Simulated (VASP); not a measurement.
# GaAs (R3m) in VASP: notebook

GaAs is run at these levels: r2SCAN; tasks: single point.

Program: VASP 6.6.1. These are calculated values, not measurements. Logs are shortened: lines on timing, memory, paths and dates and some standing lists are left out, and cuts for length are marked.

## 1. The cell of the first run

Symmetry: R3m, No. 160, trigonal system. Conventional cell: a = 4.017 Å, b = 4.017 Å, c = 9.716 Å, α = 90.00°, β = 90.00°, γ = 120.00°. Within 3.2 Å of Ga (site symmetry 3m) lie 4 As at 2.44 to 2.45 Å. Within 3.2 Å of As (site symmetry 3m) lie 4 Ga at 2.44 to 2.45 Å.

## 2. Single point, r2SCAN (strained cell)

POSCAR

```
GaAs
1.0
   -0.0236100256      2.8166760524      2.8166760524
    2.8166760524     -0.0236100256      2.8166760524
    2.8166760524      2.8166760524     -0.0236100256
Ga As
1 1
Direct
   -0.0005669787     -0.0005669787     -0.0005669787
    0.2505669787      0.2505669787      0.2505669787
```

INCAR.step1

```
PREC = Accurate
ENCUT = 550
ISMEAR = 0
SIGMA = 0.02
LREAL = F
LASPH = T
NELM = 120
NBANDS = 16
GGA = PE
ALGO = Normal
EDIFF = 1E-5
LWAVE = T
LCHARG = F
GGA_COMPAT = F
```

INCAR.step2

```
PREC = Accurate
ENCUT = 550
EDIFF = 1E-6
ISMEAR = 0
SIGMA = 0.02
LREAL = F
LASPH = T
NELM = 120
ALGO = Normal
ISIF = 2
LWAVE = F
LCHARG = F
METAGGA = R2SCAN
LMIXTAU = T
NBANDS = 16
ISTART = 1
GGA_COMPAT = F
```

KPOINTS

```
Automatic mesh
0
Gamma
  9 9 9
```

Potentials or basis: VASP PAW PBE potentials, release 64 (Ga_d, As).

Launch:

```
> cat potpaw_PBE.64/Ga_d/POTCAR potpaw_PBE.64/As/POTCAR > POTCAR
> cp INCAR.step1 INCAR
> mpirun -np 1 vasp_std > vasp.out
> cp INCAR.step2 INCAR
> mpirun -np 1 vasp_std > vasp.out
```

OUTCAR:

```text
PREC = Accurate
   ENCUT = 550
   EDIFF = 1E-6
   ISMEAR = 0
   LREAL = F
   LASPH = T
   NELM = 120
   ISIF = 2
   METAGGA = R2SCAN
   ISTART = 1

 ion  position               nearest neighbor table
   1  0.999  0.999  0.999-   2 2.44   2 2.45   2 2.45   2 2.45
   2  0.251  0.251  0.251-   1 2.44   1 2.45   1 2.45   1 2.45

  LATTYP: Found a trigonal (rhomboedric) cell.
 ALAT       =     3.9834514434
 COS(alpha) =     0.4916005000

  Lattice vectors:

 A1 = (  -0.0236100256,   2.8166760524,   2.8166760524)
 A2 = (   2.8166760524,  -0.0236100256,   2.8166760524)
 A3 = (   2.8166760524,   2.8166760524,  -0.0236100256)

Analysis of symmetry for initial positions (statically):
=====================================================================
 Subroutine PRICEL returns:
 Original cell was already a primitive cell.

 Routine SETGRP: Setting up the symmetry group for a
 trigonal (rhombohedral) supercell.

 Subroutine GETGRP returns: Found  6 space group operations
 (whereof  6 operations were pure point group operations)
 out of a pool of 12 trial point group operations.

The static configuration has the point symmetry C_3v.

Analysis of symmetry for dynamics (positions and initial velocities):
=====================================================================
 Subroutine PRICEL returns:
 Original cell was already a primitive cell.

 Routine SETGRP: Setting up the symmetry group for a
 trigonal (rhombohedral) supercell.

 Subroutine GETGRP returns: Found  6 space group operations
 (whereof  6 operations were pure point group operations)
 out of a pool of 12 trial point group operations.

The dynamic configuration has the point symmetry C_3v.

 Subroutine INISYM returns: Found  6 space group operations
 (whereof  6 operations are pure point group operations),
 and found     1 'primitive' translations

----------------------------------------------------------------------------------------

                                     Primitive cell

  volume of cell :      45.2551

  direct lattice vectors                    reciprocal lattice vectors
    -0.023610026  2.816676052  2.816676052    -0.175297702  0.176779509  0.176779509
     2.816676052 -0.023610026  2.816676052     0.176779509 -0.175297702  0.176779509
     2.816676052  2.816676052 -0.023610026     0.176779509  0.176779509 -0.175297702
[... 76 lines left out ...]
   ISTART =      1    job   : 0-new  1-cont  2-samecut
   ICHARG =      0    charge: 1-file 2-atom 10-const
   ISPIN  =      1    spin polarized calculation?
   LNONCOLLINEAR =      F non collinear calculations
   LSORBIT =      F    spin-orbit coupling
   LASPH  =      T    aspherical Exc in radial PAW
   ENCUT  =  550.0 eV  40.42 Ry    6.36 a.u.   7.62  7.62  7.62*2*pi/ulx,y,z
   NELM   =    120;   NELMIN=  2; NELMDL=  0     # of ELM steps
   EDIFF  = 0.1E-05   stopping-criterion for ELM
   LREAL  =      F    real-space projection
   EDIFFG = 0.1E-04   stopping-criterion for IOM
   NSW    =      0    number of steps for IOM
   IBRION =     -1    ionic relax: 0-MD 1-quasi-New 2-CG
   NFREE  =      0    steps in history (QN), initial steepest desc. (CG)
   ISIF   =      2    stress and relaxation
   ISYM   =      2    0-nonsym 1-usesym 2-fastsym
   POTIM  = 0.5000    time-step for ionic-motion
   TEBEG  =    0.0;   TEEND  =   0.0 temperature during run
   PSTRESS=    0.0 pullay stress
   NELECT =      18.0000    total number of electrons
   NUPDOWN=      -1.0000    fix difference up-down
   EMIN   =  10.00;   EMAX   =-10.00  energy-range for DOS
   EFERMI =   0.00;   METHOD = LEGACY
   ISMEAR =     0;   SIGMA  =   0.02  broadening in eV -4-tet -1-fermi 0-gaus
   EFERMI_NEDOS =   21; number of points for ismear=-14 and -15
   IALGO  =     38    algorithm
   IMIX   =      4    mixing-type and parameters
     AMIX     =   0.40;   BMIX     =  1.00
     AMIX_MAG =   1.60;   BMIX_MAG =  1.00
  volume/ion in A,a.u.               =      22.63       152.70
  Fermi-wavevector in a.u.,A,eV,Ry     =   1.203954  2.275144 19.721724  1.449506
  Thomas-Fermi vector in A             =   2.339693
   LORBIT       =      0    0 simple, 1 ext, 2 COOP (PROOUT), +10 PAW based schemes
   METAGGA = R2SCAN    functional components
   LHFCALC =     F    Hartree Fock is set to
   AEXX    =    0.0000 exact exchange contribution
   IVDW    =     0    specifies the selected vdW correction
   LEPSILON=     F    determine dielectric tensor
   LRPA    =     F    only Hartree local field effects (RPA)
 non-spin polarized calculation
 Gauss-broadening in eV      SIGMA  =   0.02
  energy-cutoff  :      550.00
  volume of cell :       45.26
 maximum number of plane-waves:      1351
   NGX = 15   NGY = 15   NGZ = 15

 number of electron      17.9999994 magnetization

 Free energy of the ion-electron system (eV)
  ---------------------------------------------------
  ext. energy  EPLUGINS =         0.00000000
  ---------------------------------------------------
  free energy    TOTEN  =       -27.05298698 eV

  energy without entropy =      -27.05298698  energy(sigma->0) =      -27.05298698

 E-fermi :   3.8527     XC(G=0): -10.2476

 val. band max:        3.7259521607   @ k =   0.0000   0.0000   0.0000
 cond. band min:       4.6410337865   @ k =   0.0000   0.0000   0.0000
 fundamental gap:      0.9150816258
 Fermi energy:         3.8527264228

 k-point     1 :       0.0000    0.0000    0.0000
  band No.  band energies     occupation
      1     -11.5694      2.00000
      2     -11.5688      2.00000
      3     -11.5688      2.00000
      4     -11.4800      2.00000
      5     -11.4800      2.00000
      6      -9.5351      2.00000
[... 433 lines left out ...]
      3     -11.5174      2.00000
      4     -11.5058      2.00000
      5     -11.4666      2.00000
      6      -7.0698      2.00000
[... 8 lines left out ...]
     15      17.3579      0.00000
     16      17.9635      0.00000

 [... further k-points ...]
[... 5 lines left out ...]
  --------------------------------------------------------------------------------------
  -------------------------------------------------------------------------------------
  Total        0.1387422      0.1387422      0.1387422      0.1430901      0.1430901      0.1430901
  in kB        4.9119288      4.9119288      4.9119288      5.0658584      5.0658584      5.0658584
  external PRESSURE =       4.9119288 kB  Pullay stress =       0.0000000 kB

 VOLUME and BASIS-vectors are now :
 -----------------------------------------------------------------------------
  energy-cutoff  :      550.00
  volume of cell :       45.26
      direct lattice vectors                 reciprocal lattice vectors
    -0.023610026  2.816676052  2.816676052    -0.175297702  0.176779509  0.176779509
     2.816676052 -0.023610026  2.816676052     0.176779509 -0.175297702  0.176779509
     2.816676052  2.816676052 -0.023610026     0.176779509  0.176779509 -0.175297702

 POSITION                                       TOTAL-FORCE (eV/Angst)
 -----------------------------------------------------------------------------------
      5.60656      5.60656      5.60656        -0.000267     -0.000267     -0.000267
      1.40562      1.40562      1.40562         0.000267      0.000267      0.000267
 -----------------------------------------------------------------------------------
    total drift:                                0.000466      0.000466      0.000466

  FREE ENERGIE OF THE ION-ELECTRON SYSTEM (eV)
  ---------------------------------------------------
  free  energy   TOTEN  =       -27.0529869769 eV

  energy  without entropy=      -27.0529869769  energy(sigma->0) =      -27.05298698
```

OUTCAR.step1:

```text
PREC = Accurate
   ENCUT = 550
   ISMEAR = 0
   LREAL = F
   LASPH = T
[... 677 lines left out ...]
 -----------------------------------------------------------------------------------
      5.60656      5.60656      5.60656        -0.006498     -0.006498     -0.006498
      1.40562      1.40562      1.40562         0.006498      0.006498      0.006498
 -----------------------------------------------------------------------------------
    total drift:                                0.000084      0.000084      0.000084

  FREE ENERGIE OF THE ION-ELECTRON SYSTEM (eV)
  ---------------------------------------------------
  free  energy   TOTEN  =        -8.2495824541 eV

  energy  without entropy=       -8.2495824541  energy(sigma->0) =       -8.24958245
```

It took 2.2 min on 1 thread of Intel Xeon 6975P-C (Granite Rapids), shared host; peak memory 0.21 GiB.

What came out:

```
Free energy            : -27.0530 eV
Pressure               : 0.5 GPa
Band gap on the k mesh : 0.92 eV
```

Stress tensor (GPa, compression positive):
```
0.49 0.51 0.51
0.51 0.49 0.51
0.51 0.51 0.49
```

Caveat: the cell differs from its parent crystal (strained cell); the PAW data sets were made with another functional, which shifts forces and pressure a little; an odd mesh through Γ misses points on the zone boundary, where band edges can lie.

## 3. Single point, r2SCAN (strained cell)

POSCAR

```
GaAs
1.0
   -0.0220668182      2.8159044487      2.8159044487
    2.8159044487     -0.0220668182      2.8159044487
    2.8159044487      2.8159044487     -0.0220668182
Ga As
1 1
Direct
   -0.0005400229     -0.0005400229     -0.0005400229
    0.2505400229      0.2505400229      0.2505400229
```

INCAR.step1

```
PREC     = Accurate       # precision mode
ENCUT    = 550            # plane-wave cutoff, eV
ISMEAR   = 0              # smearing method
SIGMA    = 0.02           # smearing width, eV
LREAL    = F              # projectors in reciprocal space
LASPH    = T              # aspherical terms in the spheres
NELM     = 120            # most SCF steps
NBANDS   = 16             # bands
GGA      = PE             # functional
ALGO     = Normal         # electronic algorithm
EDIFF    = 1E-5           # SCF threshold, eV
LWAVE    = T              # write WAVECAR
LCHARG   = F              # write CHGCAR
GGA_COMPAT= F
```

INCAR.step2

```
PREC     = Accurate       # precision mode
ENCUT    = 550            # plane-wave cutoff, eV
EDIFF    = 1E-6           # SCF threshold, eV
ISMEAR   = 0              # smearing method
SIGMA    = 0.02           # smearing width, eV
LREAL    = F              # projectors in reciprocal space
LASPH    = T              # aspherical terms in the spheres
NELM     = 120            # most SCF steps
ALGO     = Normal         # electronic algorithm
ISIF     = 2              # what is computed and relaxed
LWAVE    = F              # write WAVECAR
LCHARG   = T              # write CHGCAR
METAGGA  = R2SCAN         # meta-GGA
LMIXTAU  = T            
LELF     = T              # ELF
LVHAR    = T            
NBANDS   = 16             # bands
ISTART   = 1            
GGA_COMPAT= F
```

KPOINTS

```
regular mesh
0
Gamma
  9 9 9
```

Potentials or basis: VASP PAW PBE potentials, release 64 (Ga_d, As).

Launch:

```
> cat potpaw_PBE.64/Ga_d/POTCAR potpaw_PBE.64/As/POTCAR > POTCAR
> cp INCAR.step1 INCAR
> mpirun -np 1 vasp_std > vasp.out
> cp INCAR.step2 INCAR
> mpirun -np 1 vasp_std > vasp.out
```

Run time: 2 min. Hardware: 1 thread of Intel Xeon 6975P-C (Granite Rapids), shared host; peak memory 0.21 GiB.

Results (log left out):

```yaml
Free_energy: -27.0530 eV
Pressure: 0.6 GPa
Band_gap_on_the_k_mesh: 0.93 eV
```

Stress tensor (GPa, compression positive):
```
0.61 0.47 0.47
0.47 0.61 0.47
0.47 0.47 0.61
```

Levels at points of the mesh, in eV from the valence-band top:
```
           k point  band 5  band 6  band 7  band 8  band 9  band 10  band 11  band 12  band 13  band 14
(0.00, 0.00, 0.00)  -15.21  -13.27   -0.09   -0.09    0.00     0.93     3.94     3.94     4.07     8.19
```

Caveat: the cell differs from its parent crystal (strained cell); the PAW data sets were made with another functional, which shifts forces and pressure a little; an odd mesh through Γ misses points on the zone boundary, where band edges can lie.

(Part 1 of 2 ends here.)
